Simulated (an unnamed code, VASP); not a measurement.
# Two plane-wave programs on MgO2

```
Mg O
1.0
     1.60476    0.92651    3.49398
    -1.60476    0.92651    3.49398
     0.00000   -1.85302    3.49398
Mg O
1 2
Direct
  0.00000 0.00000 0.00000
  0.42879 0.42879 0.42879
  0.57121 0.57121 0.57121
```

Alike in both runs: task relaxation of cell and atoms; functional PBEsol; k mesh 12 × 12 × 12; occupations gaussian, width 0.02 eV; no spin polarisation.

|  | VASP | unnamed code |
| --- | --- | --- |
| version | VASP 6.6.1 | unnamed code |
| potentials or method | VASP PAW PBE potentials, release 64 (Mg_sv, O) | scalar-relativistic, plane waves, PAW |
| plane-wave cutoff (eV) | 840 | 420 |
| valence electrons in the cell | 22 | 22 |

The unnamed code gave:

| Item | Value |
| --- | --- |
| gap on the k mesh at the Fermi level, each at its own relaxed structure (eV) | 2.48 |
| relaxed volume (Å³/atom) | 10.01 |
| relaxed length of the cell vector where the two differ most in proportion (Å) | 3.911 |

Task: Which values does VASP return?

Result: gap on the k mesh at the Fermi level, each at its own relaxed structure (eV): 2.40; relaxed volume (Å³/atom): 10.04; relaxed length of the cell vector where the two differ most in proportion (Å): 3.915.

VASP's potentials were made for PBE, not for PBEsol.

How long it took:

- unnamed code: 27 s of wall time on 1 thread of an Intel Xeon Platinum 8488C (Sapphire Rapids), started by `dft run input.yaml --threads 1 --pin off --max-ram 2560MiB --backend cpu --events-out ev --progress --plain --runs-dir out`.

Each run was timed once on a host shared with other jobs, which can slow it. The unnamed code's time covers its whole relaxation, of 8 steps. The unnamed code was a development build. These times show the scale of the cost.
